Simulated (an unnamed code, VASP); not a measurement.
# One calculation of Ta2N, two programs

```xyz
3
Lattice="3.0850 0.0000 0.0000 -1.5425 2.6717 0.0000 0.0000 0.0000 4.8116" Properties=species:S:1:pos:R:3 pbc="T T T"
Ta    1.5425    0.8906    3.5989
Ta    0.0000    1.7811    1.2127
N     0.0000    0.0000    0.0000
```

Alike in both runs: functional PBEsol; k mesh 9 × 9 × 4; occupations gaussian, width 0.1 eV; no spin polarisation.

The unnamed code relaxed the structure, and its values are those at the end. VASP's run is a single point on that final structure, the one shown.

|  | VASP | unnamed code |
| --- | --- | --- |
| version | VASP 6.6.1 | unnamed code |
| potentials or method | VASP PAW PBE potentials, release 64 (Ta_pv, N) | scalar-relativistic, plane waves, PAW |
| plane-wave cutoff (eV) | 520 | 420 |
| valence electrons in the cell | 27 | 31 |

```csv
,VASP,unnamed code,unnamed code less VASP
gap on the k mesh at the Fermi level (eV),none,none,-
pressure (GPa),0.6,0.0,-0.61
rms of the force components (eV/Å),0.030,0.004,-0.0257
```

VASP's potentials were made for PBE, not for PBEsol, and the unnamed code warns of the same on its side. A gap of «none» marks a metal or a gap that the smearing closes. VASP's potentials hold 27 valence electrons a cell and the unnamed code's 31, so a difference there can come from the potentials and not from the codes.

Spin-orbit coupling is off throughout.

Cost of the runs:

|  | unnamed code | VASP |
| --- | --- | --- |
| wall time | 2.8 s | not given |
| run on | 4 threads | 1 core |
| processor | Arm Neoverse V2 | Intel Xeon Platinum 8488C (Sapphire Rapids) |
| launch command | `dft run input.yaml --threads 4 --pin off --max-ram 10240MiB --backend cpu --events-out ev --progress --plain --runs-dir out` | `mpirun -np 1 vasp_std > vasp.out` |

Each run was timed once on a host shared with other jobs, which can slow it. The unnamed code's time covers its whole relaxation, of 5 steps. The unnamed code was a development build. These times show the scale of the cost.
